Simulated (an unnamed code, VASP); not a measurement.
**Two plane-wave programs on Cl**

```xyz
4
Lattice="3.0952 -1.9880 0.0000 3.0952 1.9880 0.0000 0.0000 0.0000 8.1857" Properties=species:S:1:pos:R:3 pbc="T T T"
Cl    3.0952   -1.4970    4.9729
Cl    3.0952    1.4970    3.2127
Cl    3.0952   -0.4910    0.8801
Cl    3.0952    0.4910    7.3056
```

Change from the starting cell: epitaxial_xy strain -1.0%.

Alike in both runs: task single point; functional r2SCAN; k mesh 8 × 8 × 4; no spin polarisation.

|  | VASP | unnamed code |
| --- | --- | --- |
| version | VASP 6.6.1 | unnamed code |
| potentials or method | VASP PAW PBE potentials, release 64 (Cl) | plane waves, PAW |
| plane-wave cutoff (eV) | 520 | 500 |
| occupations | gaussian, width 0.01 eV | fixed |
| valence electrons in the cell | 28 | 28 |

```tsv
	VASP	unnamed code	unnamed code less VASP
gap on the k mesh at the Fermi level (eV)	2.53	2.50	-0.029
pressure (GPa)	0.4	0.9	+0.49
traceless stress, the component that is largest in VASP (GPa)	-0.80	-0.31	+0.497
rms of the force components (eV/Å)	0.135	0.027	-0.1081
```

VASP's potentials were made for PBE, not for r2SCAN. Atom by atom the forces differ by 0.108 eV/Å (rms over components).

Run times:

- unnamed code: 4.9 s of wall time on 4 threads of an Intel Xeon Platinum 8259CL (Skylake/Cascade Lake), started by `dft run input.yaml --threads 4 --pin off --max-ram 5529MiB --backend cpu --events-out ev --progress --plain --runs-dir out`.

Each run was timed once on a shared host, so it is rough. A run may also have computed things that aren't shown. The unnamed code was a development build. These times show the scale of the cost.
